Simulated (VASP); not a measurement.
# Al3Cu9N in VASP: single point with PBE

Aim: the single point of Al3Cu9N with PBE.

Program: VASP 6.6.1. These are calculated values, not measurements. Logs are shortened: lines on timing, memory, paths and dates and some standing lists are left out, and cuts for length are marked.

## Step 1: The cell of the first run

The cell holds a slab with vacuum, 13 atoms: a = 3.637 Å, b = 3.637 Å, c = 28.013 Å, α = 90.00°, β = 90.00°, γ = 90.00°.

## Step 2: Single point, PBE, collinear spin, ferromagnetic start

File INCAR:

```
PREC = Accurate
ENCUT = 520
EDIFF = 1E-6
ISMEAR = 0
SIGMA = 0.1
LREAL = F
LASPH = T
NELM = 200
ALGO = Normal
ISIF = 2
LWAVE = F
LCHARG = F
ISPIN = 2
MAGMOM = 0 0 0 0 0 0 0 0 0 0 0 0 3
LORBIT = 11
LMAXMIX = 4
LDIPOL = T
IDIPOL = 3
DIPOL = 0.5 0.5 0.490
GGA = PE
NBANDS = 72
GGA_COMPAT = F
NELMDL = -8
KPAR = 4
```

File KPOINTS:

```
regular mesh
0
Gamma
  7 7 1
```

File POSCAR:

```
Al3Cu9N
1.0
    3.6373766700      0.0000000000      0.0000000000
    0.0000000000      3.6373766700      0.0000000000
    0.0000000000      0.0000000000     28.0134417321
Cu Al N
9 3 1
Direct
    0.5000000000      0.0000000000      0.3034257654
    0.0000000000      0.5000000000      0.3034257654
    0.5000000000      0.5000000000      0.3683477580
    0.5000000000      0.0000000000      0.4332697408
    0.0000000000      0.5000000000      0.4332697408
    0.5000000000      0.5000000000      0.5004494097
    0.5000000000      0.0000000000      0.5676426026
    0.0000000000      0.5000000000      0.5676426026
    0.5000000000      0.5000000000      0.6942524224
    0.0000000000      0.0000000000      0.3683477580
    0.0000000000      0.0000000000      0.4999389593
    0.0000000000      0.0000000000      0.6336141567
    0.0000000000      0.0000000000      0.6972163833
```

Potentials or basis: VASP PAW PBE potentials, release 64 (Cu, Al, N).

Started as:

```bash
> cat potpaw_PBE.64/Cu/POTCAR potpaw_PBE.64/Al/POTCAR potpaw_PBE.64/N/POTCAR > POTCAR
> mpirun -np 4 vasp_std > vasp.out
```

OUTCAR:

```text
PREC = Accurate
   ENCUT = 520
   EDIFF = 1E-6
   ISMEAR = 0
   LREAL = F
   LASPH = T
   NELM = 200
   ISIF = 2
   ISPIN = 2
   LORBIT = 11
   GGA = PE
   NELMDL = -8

 ion  position               nearest neighbor table
   1  0.500  0.000  0.303-   2 2.57   2 2.57   2 2.57   2 2.57   3 2.57  10 2.57  10 2.57   3 2.57

   2  0.000  0.500  0.303-   1 2.57   1 2.57   1 2.57   1 2.57  10 2.57  10 2.57   3 2.57   3 2.57

   3  0.500  0.500  0.368-   4 2.57   5 2.57   4 2.57   5 2.57  10 2.57  10 2.57  10 2.57  10 2.57
                             2 2.57   1 2.57   2 2.57   1 2.57
   4  0.500  0.000  0.433-   3 2.57  10 2.57   3 2.57  10 2.57   5 2.57   5 2.57   5 2.57   5 2.57
                            11 2.61  11 2.61   6 2.62   6 2.62
   5  0.000  0.500  0.433-   3 2.57  10 2.57  10 2.57   3 2.57   4 2.57   4 2.57   4 2.57   4 2.57
                            11 2.61  11 2.61   6 2.62   6 2.62
   6  0.500  0.500  0.500-  11 2.57  11 2.57  11 2.57  11 2.57   5 2.62   5 2.62   4 2.62   4 2.62
                             8 2.62   8 2.62   7 2.62   7 2.62
   7  0.500  0.000  0.568-   8 2.57   8 2.57   8 2.57   8 2.57  12 2.59  12 2.59   6 2.62   6 2.62
                            11 2.63  11 2.63
   8  0.000  0.500  0.568-   7 2.57   7 2.57   7 2.57   7 2.57  12 2.59  12 2.59   6 2.62   6 2.62
                            11 2.63  11 2.63
   9  0.500  0.500  0.694-
  10  0.000  0.000  0.368-   4 2.57   5 2.57   5 2.57   4 2.57   3 2.57   3 2.57   3 2.57   3 2.57
                             1 2.57   2 2.57   2 2.57   1 2.57
  11  0.000  0.000  0.500-   6 2.57   6 2.57   6 2.57   6 2.57   5 2.61   4 2.61   4 2.61   5 2.61
                             7 2.63   8 2.63   7 2.63   8 2.63
  12  0.000  0.000  0.634-  13 1.78   8 2.59   7 2.59   8 2.59   7 2.59
  13  0.000  0.000  0.697-  12 1.78

  LATTYP: Found a simple tetragonal cell.
 ALAT       =     3.6373766700
 C/A-ratio  =     7.7015509455

  Lattice vectors:

 A1 = (   3.6373766700,   0.0000000000,   0.0000000000)
 A2 = (   0.0000000000,   3.6373766700,   0.0000000000)
 A3 = (   0.0000000000,   0.0000000000,  28.0134417321)

Analysis of symmetry for initial positions (statically):
=====================================================================
 Subroutine PRICEL returns:
 Original cell was already a primitive cell.

 Routine SETGRP: Setting up the symmetry group for a
 simple tetragonal supercell.

 Subroutine GETGRP returns: Found  8 space group operations
 (whereof  8 operations were pure point group operations)
 out of a pool of 16 trial point group operations.

The static configuration has the point symmetry C_4v.

[... 909 lines left out ...]
  band No.  band energies     occupation
      1     -12.5337      1.00000
      2      -9.7307      1.00000
      3      -8.7525      1.00000
      4      -7.0342      1.00000
      5      -5.5840      1.00000
      6      -4.6579      1.00000
[... 699 lines left out ...]
     67       3.9758      0.00000
     68       4.1850      0.00000
 [bands above 68 left out]

------------------------ aborting loop because EDIFF is reached ----------------------------------------

 vacuum level on the upper side and lower side of the slab       (xc-potential included)         0.747        -0.733

  FORCE on cell =-STRESS in cart. coord.  units (eV):
  Direction    XX          YY          ZZ          XY          YZ          ZX
  --------------------------------------------------------------------------------------
  -------------------------------------------------------------------------------------
  Total       -6.1234532     -6.1234532      0.4372161      0.0000000     -0.0000000      0.0000000
  in kB      -26.4706107    -26.4706107      1.8900083      0.0000000     -0.0000000      0.0000000
  external PRESSURE =     -17.0170710 kB  Pullay stress =       0.0000000 kB

 VOLUME and BASIS-vectors are now :
 -----------------------------------------------------------------------------
  energy-cutoff  :      520.00
  volume of cell :      370.63
      direct lattice vectors                 reciprocal lattice vectors
     3.637376670  0.000000000  0.000000000     0.274923411  0.000000000  0.000000000
     0.000000000  3.637376670  0.000000000     0.000000000  0.274923411  0.000000000
     0.000000000  0.000000000 28.013441732     0.000000000  0.000000000  0.035697149

 POSITION                                       TOTAL-FORCE (eV/Angst)
 -----------------------------------------------------------------------------------
      1.81869      0.00000      8.50000         0.000000     -0.000000      0.073021
      0.00000      1.81869      8.50000         0.000000     -0.000000      0.073021
      1.81869      1.81869     10.31869         0.000000     -0.000000     -0.078516
      1.81869      0.00000     12.13738         0.000000     -0.000000      0.123628
      0.00000      1.81869     12.13738         0.000000     -0.000000      0.123628
      1.81869      1.81869     14.01931         0.000000      0.000000      0.002533
      1.81869      0.00000     15.90162         0.000000     -0.000000      0.007745
      0.00000      1.81869     15.90162         0.000000     -0.000000      0.007745
      1.81869      1.81869     19.44840         0.000000     -0.000000      0.006843
      0.00000      0.00000     10.31869         0.000000     -0.000000     -0.361511
      0.00000      0.00000     14.00501         0.000000     -0.000000      0.009247
      0.00000      0.00000     17.74971         0.000000     -0.000000     -0.024542
      0.00000      0.00000     19.53143        -0.000000     -0.000000      0.037159
 -----------------------------------------------------------------------------------
    total drift:                                0.000000      0.000000     -0.001555

  FREE ENERGIE OF THE ION-ELECTRON SYSTEM (eV)
  ---------------------------------------------------
  free  energy   TOTEN  =       -50.1383119799 eV

  energy  without entropy=      -50.1140793507  energy(sigma->0) =      -50.12619567

 vacuum level on the upper side and lower side of the slab         6.393         4.892

 total charge

# of ion       s       p       d       tot
------------------------------------------
    1        0.443   0.293   9.192   9.927
    2        0.443   0.293   9.192   9.927
    3        0.465   0.433   9.164  10.062
    4        0.454   0.435   9.157  10.046
    5        0.454   0.435   9.157  10.046
    6        0.452   0.430   9.149  10.031
    7        0.448   0.380   9.154   9.981
    8        0.448   0.380   9.154   9.981
    9        0.261   0.117   9.229   9.607
   10        0.401   0.382   0.000   0.784
   11        0.399   0.377   0.000   0.776
   12        0.437   0.368   0.000   0.805
   13        1.305   2.193   0.000   3.498
--------------------------------------------------
tot          6.408   6.516  82.547  95.471

 magnetization (x)

# of ion       s       p       d       tot
------------------------------------------
    1       -0.000   0.000  -0.000  -0.000
    2       -0.000   0.000  -0.000  -0.000
    3        0.000   0.000  -0.000   0.000
    4        0.000   0.000  -0.000   0.000
    5        0.000   0.000  -0.000   0.000
    6        0.000   0.000  -0.000  -0.000
    7        0.000  -0.000   0.000   0.000
    8        0.000  -0.000   0.000   0.000
    9       -0.000  -0.000   0.000   0.000
   10        0.000   0.000   0.000   0.000
   11       -0.000  -0.000   0.000  -0.000
   12       -0.000  -0.000   0.000  -0.000
   13        0.000   0.000   0.000   0.000
--------------------------------------------------
tot          0.000   0.000   0.000   0.000
```

stdout:

```text
POSCAR found type information on POSCAR CuAlN
 POSCAR found :  3 types and      13 ions
 scaLAPACK will be used
 LDA part: xc-table for (Slater+PW92), standard interpolation
 POSCAR, INCAR and KPOINTS ok, starting setup
 FFT: planning ... GRIDC
 FFT: planning ... GRID_SOFT
 FFT: planning ... GRID
 WAVECAR not read
 entering main loop
```

Run time: 12 min. Hardware: 4 MPI ranks of Intel Xeon Platinum 8488C (Sapphire Rapids), shared host; peak memory 0.77 GiB.

What came out:

| Quantity | Value |
| --- | --- |
| Free energy | -50.1383 eV |
| Largest force | 0.362 eV/Å |
| Net moment | 0.00 μB per cell |
| Valence electrons inside the program's atomic spheres | Cu 9.93, 10.06, 10.05, 10.03, 9.98, 9.61 (each value once); Al 0.78, 0.81 (each value once); N 3.50 |

Forces on the atoms (eV/Å):
```
Cu   0.000  0.000  0.073
Cu   0.000  0.000  0.073
Cu   0.000  0.000 -0.079
Cu   0.000  0.000  0.124
Cu   0.000  0.000  0.124
Cu   0.000  0.000  0.003
Cu   0.000  0.000  0.008
Cu   0.000  0.000  0.008
Cu   0.000  0.000  0.007
Al   0.000  0.000 -0.362
Al   0.000  0.000  0.009
Al   0.000  0.000 -0.025
N    0.000  0.000  0.037
```

With open d or f shells a metallic result of PBE can be an artefact of self-interaction; +U or a hybrid may open a gap.
